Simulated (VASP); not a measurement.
# CuO in VASP: a series of runs

The runs below take CuO through single point, with PBE.

All numbers are computed with VASP 6.6.1; they aren't measurements. Logs are shortened: lines on timing, memory, paths and dates and some standing lists are left out, and cuts for length are marked.

## 1. The cell of the first run

The typed cell holds 4 atoms: a = 2.892 Å, b = 2.892 Å, c = 5.139 Å, α = 90.00°, β = 90.00°, γ = 89.92°.

## 2. Single point, PBE (10.75 Å³/atom)

INCAR reads:

```
  PREC = Accurate
  ENCUT = 520
  EDIFF = 1E-6
  ISMEAR = 0
  SIGMA = 0.05
  LREAL = F
  LASPH = T
  NELM = 60
  ALGO = Normal
  ISIF = 2
  LWAVE = F
  LCHARG = F
  GGA = PE
  NBANDS = 25
```

KPOINTS reads:

```
regular mesh
0
Gamma
  12 12 8
```

POSCAR reads:

```
CuO
1.0
    2.0404304896     -2.0438269772      0.1599893654
    2.0404304896      2.0438269772      0.1599893654
   -0.4019399027      0.0000000000      5.1233722771
Cu O
2 2
Direct
    0.0000000000      0.5000000000      0.0000000000
    0.5000000000      0.0000000000      0.5000000000
    0.5000120546      0.4999879454      0.2500000000
    0.4999879454      0.5000120546      0.7500000000
```

Potentials or basis: VASP PAW PBE potentials, release 64 (Cu, O).

The run is started by

```console
> cat potpaw_PBE.64/Cu/POTCAR potpaw_PBE.64/O/POTCAR > POTCAR
> mpirun -np 1 vasp_std > vasp.out
```

OUTCAR:

```text
PREC = Accurate
   ENCUT = 520
   EDIFF = 1E-6
   ISMEAR = 0
   LREAL = F
   LASPH = T
   NELM = 60
   ISIF = 2
   GGA = PE

 ion  position               nearest neighbor table
   1  0.000  0.500  0.000-   3 1.93   4 1.93   4 1.93   3 1.93
   2  0.500  0.000  0.500-   4 1.93   3 1.93   4 1.93   3 1.93
   3  0.500  0.500  0.250-   2 1.93   1 1.93   2 1.93   1 1.93
   4  0.500  0.500  0.750-   1 1.93   2 1.93   2 1.93   1 1.93

  LATTYP: Found a base centered monoclinic cell.
 ALAT       =     4.0933864611
 B/A-ratio  =     0.9985995687
 C/A-ratio  =     1.2554677352
 COS(beta)  =    -0.0000423412

  Lattice vectors:

 A1 = (   2.0404304896,  -2.0438269772,   0.1599893654)
 A2 = (   2.0404304896,   2.0438269772,   0.1599893654)
 A3 = (  -0.4019399027,   0.0000000000,   5.1233722771)

Analysis of symmetry for initial positions (statically):
=====================================================================
 Subroutine PRICEL returns:
 Original cell was already a primitive cell.

 Routine SETGRP: Setting up the symmetry group for a
 base centered monoclinic supercell.

 Subroutine GETGRP returns: Found  4 space group operations
 (whereof  2 operations were pure point group operations)
 out of a pool of  4 trial point group operations.

The static configuration has the point symmetry S_2 .
 The point group associated with its full space group is C_2h.

Analysis of symmetry for dynamics (positions and initial velocities):
=====================================================================
 Subroutine PRICEL returns:
 Original cell was already a primitive cell.

 Routine SETGRP: Setting up the symmetry group for a
 base centered monoclinic supercell.

 Subroutine GETGRP returns: Found  4 space group operations
 (whereof  2 operations were pure point group operations)
 out of a pool of  4 trial point group operations.

The dynamic configuration has the point symmetry S_2 .
 The point group associated with its full space group is C_2h.

 Subroutine INISYM returns: Found  4 space group operations
 (whereof  2 operations are pure point group operations),
 and found     1 'primitive' translations

----------------------------------------------------------------------------------------

                                     Primitive cell

  volume of cell :      42.9947

  direct lattice vectors                    reciprocal lattice vectors
     2.040430490 -2.043826977  0.159989365     0.243548164 -0.244639104  0.019106893
     2.040430490  2.043826977  0.159989365     0.243548164  0.244639104  0.019106893
    -0.401939903  0.000000000  5.123372277    -0.015210730  0.000000000  0.193990627

  length of vectors
     2.892435288  2.892435288  5.139114629     0.345729769  0.345729769  0.194586047

  position of ions in fractional coordinates (direct lattice)
     0.000000000  0.500000000  0.000000000
     0.500000000  0.000000000  0.500000000
     0.500012055  0.499987945  0.250000000
     0.499987945  0.500012055  0.750000000

  ion indices of the primitive-cell ions
   primitive index   ion index
                 1           1
                 2           2
                 3           3
                 4           4

----------------------------------------------------------------------------------------

 KPOINTS: regular mesh

Automatic generation of k-mesh.
 Grid dimensions read from file:
 generate k-points for:   12   12    8

 Generating k-lattice:

  Cartesian coordinates                     Fractional coordinates (reciprocal lattice)
     0.020295680 -0.020386592  0.001592241     0.083333333  0.000000000  0.000000000
     0.020295680  0.020386592  0.001592241     0.000000000  0.083333333  0.000000000
    -0.001901341  0.000000000  0.024248828     0.000000000  0.000000000  0.125000000

  Length of vectors
     0.028810814  0.028810814  0.024323256

  Shift w.r.t. Gamma in fractional coordinates (k-lattice)
     0.000000000  0.000000000  0.000000000

 Subroutine IBZKPT returns following result:
 ===========================================

 Found    320 irreducible k-points:

 Following reciprocal coordinates:
            Coordinates               Weight
  0.000000  0.000000  0.000000      1.000000
  0.083333  0.000000  0.000000      4.000000
  0.166667  0.000000  0.000000      4.000000
  0.250000  0.000000 -0.000000      4.000000
  0.333333  0.000000 -0.000000      4.000000
  0.416667  0.000000 -0.000000      4.000000
[... 16 lines left out ...]
  0.500000  0.166667  0.000000      4.000000
 -0.416667  0.166667  0.000000      4.000000
 [... further k-points ...]
   k-points           NKPTS =    320   k-points in BZ     NKDIM =    320   number of bands    NBANDS=     25
   number of dos      NEDOS =    301   number of ions     NIONS =      4
   total plane-waves  NPLWV =  23040
   dimension x,y,z NGX =    24 NGY =   24 NGZ =   40
   dimension x,y,z NGXF=    48 NGYF=   48 NGZF=   80
   ions per type =               2   2
   NGX,Y,Z   is equivalent  to a cutoff of  13.79, 13.79, 12.94 a.u.
   NGXF,Y,Z  is equivalent  to a cutoff of  27.59, 27.59, 25.88 a.u.
 SYSTEM =  unknown system
   PREC   = accura    normal or accurate (medium, high low for compatibility)
   ISTART =      0    job   : 0-new  1-cont  2-samecut
   ICHARG =      2    charge: 1-file 2-atom 10-const
   ISPIN  =      1    spin polarized calculation?
   LNONCOLLINEAR =      F non collinear calculations
   LSORBIT =      F    spin-orbit coupling
   LASPH  =      T    aspherical Exc in radial PAW
   ENCUT  =  520.0 eV  38.22 Ry    6.18 a.u.   5.38  5.38  9.56*2*pi/ulx,y,z
   NELM   =     60;   NELMIN=  2; NELMDL= -5     # of ELM steps
   EDIFF  = 0.1E-05   stopping-criterion for ELM
   LREAL  =      F    real-space projection
   EDIFFG = 0.1E-04   stopping-criterion for IOM
   NSW    =      0    number of steps for IOM
   IBRION =     -1    ionic relax: 0-MD 1-quasi-New 2-CG
   NFREE  =      0    steps in history (QN), initial steepest desc. (CG)
   ISIF   =      2    stress and relaxation
   ISYM   =      2    0-nonsym 1-usesym 2-fastsym
   POTIM  = 0.5000    time-step for ionic-motion
   TEBEG  =    0.0;   TEEND  =   0.0 temperature during run
   PSTRESS=    0.0 pullay stress
   NELECT =      34.0000    total number of electrons
   NUPDOWN=      -1.0000    fix difference up-down
   EMIN   =  10.00;   EMAX   =-10.00  energy-range for DOS
   EFERMI =   0.00;   METHOD = LEGACY
   ISMEAR =     0;   SIGMA  =   0.05  broadening in eV -4-tet -1-fermi 0-gaus
   EFERMI_NEDOS =   21; number of points for ismear=-14 and -15
   IALGO  =     38    algorithm
   IMIX   =      4    mixing-type and parameters
     AMIX     =   0.40;   BMIX     =  1.00
     AMIX_MAG =   1.60;   BMIX_MAG =  1.00
  volume/ion in A,a.u.               =      10.75        72.54
  Fermi-wavevector in a.u.,A,eV,Ry     =   1.513896  2.860849 31.182940  2.291881
  Thomas-Fermi vector in A             =   2.623626
   LORBIT       =      0    0 simple, 1 ext, 2 COOP (PROOUT), +10 PAW based schemes
   GGA     = PE    functional components
   LHFCALC =     F    Hartree Fock is set to
   AEXX    =    0.0000 exact exchange contribution
   IVDW    =     0    specifies the selected vdW correction
   LEPSILON=     F    determine dielectric tensor
   LRPA    =     F    only Hartree local field effects (RPA)
 non-spin polarized calculation
 Gauss-broadening in eV      SIGMA  =   0.05
  energy-cutoff  :      520.00
  volume of cell :       42.99
 maximum number of plane-waves:      1176
 NGX is ok and might be reduce to    24

 number of electron      33.9999975 magnetization

 Free energy of the ion-electron system (eV)
  ---------------------------------------------------
  ext. energy  EPLUGINS =         0.00000000
  ---------------------------------------------------
  free energy    TOTEN  =       -19.68886559 eV

  energy without entropy =      -19.68521954  energy(sigma->0) =      -19.68704256

 E-fermi :   5.2792     XC(G=0): -11.4906

 val. band max:        5.2781420190   @ k =   0.5000   0.0833   0.1250
 cond. band min:       5.2865842905   @ k =   0.5000   0.0000   0.2500
 fundamental gap:      0.0084422715
 Fermi energy:         5.2792355009

 k-point     1 :       0.0000    0.0000    0.0000
  band No.  band energies     occupation
      1     -14.7682      2.00000
      2     -13.4264      2.00000
      3      -3.1113      2.00000
      4      -0.3188      2.00000
      5      -0.3160      2.00000
      6       1.3795      2.00000
[... 17 lines left out ...]
     24      20.0253      0.00000
     25      20.2843      0.00000

 k-point     2 :       0.0833    0.0000    0.0000
  band No.  band energies     occupation
      1     -14.7288      2.00000
      2     -13.4139      2.00000
      3      -3.0443      2.00000
      4      -0.3599      2.00000
      5      -0.2980      2.00000
      6       0.9933      2.00000
[... 17 lines left out ...]
     24      20.1558      0.00000
     25      20.5190      0.00000

 k-point     3 :       0.1667    0.0000    0.0000
  band No.  band energies     occupation
      1     -14.6187      2.00000
      2     -13.3798      2.00000
      3      -2.8556      2.00000
      4      -0.4570      2.00000
      5      -0.2441      2.00000
      6       0.1938      2.00000
[... 17 lines left out ...]
     24      20.3711      0.00000
     25      20.5502      0.00000

 k-point     4 :       0.2500    0.0000   -0.0000
  band No.  band energies     occupation
      1     -14.4621      2.00000
      2     -13.3328      2.00000
      3      -2.5836      2.00000
      4      -0.6561      2.00000
      5      -0.5472      2.00000
      6      -0.1686      2.00000
[... 17 lines left out ...]
     24      20.1128      0.00000
     25      20.6379      0.00000
[... 477 lines left out ...]
 k-point    22 :       0.4167    0.1667    0.0000
  band No.  band energies     occupation
      1     -14.0359      2.00000
      2     -13.2157      2.00000
      3      -1.8241      2.00000
      4      -1.7193      2.00000
      5      -0.4057      2.00000
      6      -0.1784      2.00000
[... 17 lines left out ...]
     24      18.6661      0.00000
     25      19.2108      0.00000

 k-point    23 :       0.5000    0.1667    0.0000
  band No.  band energies     occupation
      1     -13.9896      2.00000
      2     -13.2037      2.00000
      3      -1.9309      2.00000
      4      -1.6891      2.00000
      5      -0.3184      2.00000
      6      -0.2248      2.00000
[... 17 lines left out ...]
     24      18.7169      0.00000
     25      18.7706      0.00000

 k-point    24 :      -0.4167    0.1667    0.0000
  band No.  band energies     occupation
      1     -14.0357      2.00000
      2     -13.2156      2.00000
      3      -1.8242      2.00000
      4      -1.7196      2.00000
      5      -0.4077      2.00000
      6      -0.1774      2.00000
[... 17 lines left out ...]
     24      18.6550      0.00000
     25      19.2081      0.00000

 [... further k-points ...]

------------------------ aborting loop because EDIFF is reached ----------------------------------------

  FORCE on cell =-STRESS in cart. coord.  units (eV):
  Direction    XX          YY          ZZ          XY          YZ          ZX
  --------------------------------------------------------------------------------------
  -------------------------------------------------------------------------------------
  Total        1.7856317      1.7865546      1.9317704      0.0000000      0.0000000     -0.0114622
  in kB       66.5406893     66.5750795     71.9864769      0.0000000      0.0000000     -0.4271341
  external PRESSURE =      68.3674152 kB  Pullay stress =       0.0000000 kB

 VOLUME and BASIS-vectors are now :
 -----------------------------------------------------------------------------
  energy-cutoff  :      520.00
  volume of cell :       42.99
      direct lattice vectors                 reciprocal lattice vectors
     2.040430490 -2.043826977  0.159989365     0.243548164 -0.244639104  0.019106893
     2.040430490  2.043826977  0.159989365     0.243548164  0.244639104  0.019106893
    -0.401939903  0.000000000  5.123372277    -0.015210730  0.000000000  0.193990627

 POSITION                                       TOTAL-FORCE (eV/Angst)
 -----------------------------------------------------------------------------------
      1.02022      1.02191      0.07999         0.000000      0.000000      0.000000
      0.81925     -1.02191      2.64168         0.000000     -0.000000      0.000000
      1.93995     -0.00005      1.44083        -0.000000     -0.000015      0.000000
      1.73898      0.00005      4.00252         0.000000      0.000015     -0.000000
 -----------------------------------------------------------------------------------
    total drift:                                0.000000     -0.000000     -0.000000

  FREE ENERGIE OF THE ION-ELECTRON SYSTEM (eV)
  ---------------------------------------------------
  free  energy   TOTEN  =       -19.6888655896 eV

  energy  without entropy=      -19.6852195371  energy(sigma->0) =      -19.68704256
```

Wall time 2 min (1 thread of Intel Xeon 6975P-C (Granite Rapids), shared host); peak memory 0.38 GiB.

What came out:

```yaml
Free_energy: -19.6889 eV
Pressure: 6.8 GPa
Band_gap_on_the_k_mesh: zero (bands 17 and 18 overlap by 1.17 eV)
```

Stress tensor (GPa, compression positive):
```
 6.65  0.00 -0.04
 0.00  6.66  0.00
-0.04  0.00  7.20
```

Caveat: the cell stands under pressure; semilocal functionals often make such compounds metallic where correlation or magnetic order opens a gap, which also shifts bond lengths.

## 3. Single point, PBE (10.97 Å³/atom)

This run uses another cell than the first one, of 10.97 Å³/atom.

INCAR reads:

```
SYSTEM = CuO
PREC = Accurate
ENCUT = 520
EDIFF = 1E-6
ISMEAR = 0
SIGMA = 0.05
LREAL = .False.
LASPH = .True.
NELM = 60
ALGO = Normal
ISIF = 2
LWAVE = .False.
LCHARG = .False.
GGA = PE
NBANDS = 25
```

KPOINTS reads:

```
Automatic mesh
0
Gamma
  12 12 8
  0 0 0
```

POSCAR reads:

```
CuO
1.0
    2.0609338429     -2.0636538111      0.1615893100
    2.0609338429      2.0636538111      0.1615893100
   -0.4023500311      0.0000000000      5.1283278248
Cu O
2 2
Direct
    0.0000000000      0.5000000000      0.0000000000
    0.5000000000      0.0000000000      0.5000000000
    0.5000123192      0.4999876808      0.2500000000
    0.4999876808      0.5000123192      0.7500000000
```

Potentials or basis: VASP PAW PBE potentials, release 64 (Cu, O).

The run is started by

```console
> cat potpaw_PBE.64/Cu/POTCAR potpaw_PBE.64/O/POTCAR > POTCAR
> mpirun -np 1 vasp_std > vasp.out
```

OUTCAR:

```text
SYSTEM = CuO
   PREC = Accurate
   ENCUT = 520
   EDIFF = 1E-6
   ISMEAR = 0
   LREAL = .False.
   LASPH = .True.
   NELM = 60
   ISIF = 2
   GGA = PE

 ion  position               nearest neighbor table
   1  0.000  0.500  0.000-   3 1.95   4 1.95   4 1.95   3 1.95
   2  0.500  0.000  0.500-   4 1.95   3 1.95   4 1.95   3 1.95
   3  0.500  0.500  0.250-   2 1.95   1 1.95   2 1.95   1 1.95
   4  0.500  0.500  0.750-   1 1.95   2 1.95   2 1.95   1 1.95

  LATTYP: Found a base centered monoclinic cell.
 ALAT       =     4.1345178243
 B/A-ratio  =     0.9982560960
 C/A-ratio  =     1.2441806500
 COS(beta)  =    -0.0000502006

  Lattice vectors:

 A1 = (   2.0609338429,  -2.0636538111,   0.1615893100)
 A2 = (   2.0609338429,   2.0636538111,   0.1615893100)
 A3 = (  -0.4023500311,   0.0000000000,   5.1283278248)

Analysis of symmetry for initial positions (statically):
=====================================================================
 Subroutine PRICEL returns:
 Original cell was already a primitive cell.

 Routine SETGRP: Setting up the symmetry group for a
 base centered monoclinic supercell.

 Subroutine GETGRP returns: Found  4 space group operations
[... 175 lines left out ...]
 cond. band min:       5.0210232461   @ k =  -0.1667   0.1667   0.0000
 fundamental gap:      0.0012592595
 Fermi energy:         5.0200479573

 k-point     1 :       0.0000    0.0000    0.0000
  band No.  band energies     occupation
      1     -14.8603      2.00000
      2     -13.5420      2.00000
      3      -3.1749      2.00000
      4      -0.4643      2.00000
      5      -0.4607      2.00000
      6       1.2310      2.00000
[... 661 lines left out ...]
     24      18.1700      0.00000
     25      18.7545      0.00000

 [... further k-points ...]

------------------------ aborting loop because EDIFF is reached ----------------------------------------

  FORCE on cell =-STRESS in cart. coord.  units (eV):
  Direction    XX          YY          ZZ          XY          YZ          ZX
  --------------------------------------------------------------------------------------
  -------------------------------------------------------------------------------------
  Total        0.9469938      0.9503364      1.0820034      0.0000000      0.0000000     -0.0104521
  in kB       34.5690685     34.6910876     39.4974610      0.0000000      0.0000000     -0.3815427
  external PRESSURE =      36.2525390 kB  Pullay stress =       0.0000000 kB

 VOLUME and BASIS-vectors are now :
 -----------------------------------------------------------------------------
  energy-cutoff  :      520.00
  volume of cell :       43.89
      direct lattice vectors                 reciprocal lattice vectors
     2.060933843 -2.063653811  0.161589310     0.241125200 -0.242288700  0.018917810
     2.060933843  2.063653811  0.161589310     0.241125200  0.242288700  0.018917810
    -0.402350031  0.000000000  5.128327825    -0.015195306  0.000000000  0.193803166

 POSITION                                       TOTAL-FORCE (eV/Angst)
 -----------------------------------------------------------------------------------
      1.03047      1.03183      0.08079         0.000000      0.000000      0.000000
      0.82929     -1.03183      2.64496         0.000000      0.000000      0.000000
      1.96035     -0.00005      1.44367        -0.000000     -0.000045      0.000000
      1.75917      0.00005      4.00784         0.000000      0.000045     -0.000000
 -----------------------------------------------------------------------------------
    total drift:                                0.000000      0.000000     -0.000000

  FREE ENERGIE OF THE ION-ELECTRON SYSTEM (eV)
  ---------------------------------------------------
  free  energy   TOTEN  =       -19.7181998873 eV

  energy  without entropy=      -19.7143958798  energy(sigma->0) =      -19.71629788
```

stdout:

```text
POSCAR found type information on POSCAR CuO
 POSCAR found :  2 types and       4 ions
 scaLAPACK will be used
 LDA part: xc-table for (Slater+PW92), standard interpolation
 POSCAR, INCAR and KPOINTS ok, starting setup
 FFT: planning ... GRIDC
 FFT: planning ... GRID_SOFT
 FFT: planning ... GRID
 WAVECAR not read
 entering main loop
```

It took 2.1 min on 1 thread of Intel Xeon 6975P-C (Granite Rapids), shared host; peak memory 0.38 GiB.

What came out:

```yaml
Free_energy: -19.7182 eV
Pressure: 3.6 GPa
Band_gap_on_the_k_mesh: zero (bands 17 and 18 overlap by 1.17 eV)
```

Stress tensor (GPa, compression positive):
```
 3.46  0.00 -0.04
 0.00  3.47  0.00
-0.04  0.00  3.95
```

Caveat: the cell stands under pressure; semilocal functionals often make such compounds metallic where correlation or magnetic order opens a gap, which also shifts bond lengths.

[end of part 1 of 2]
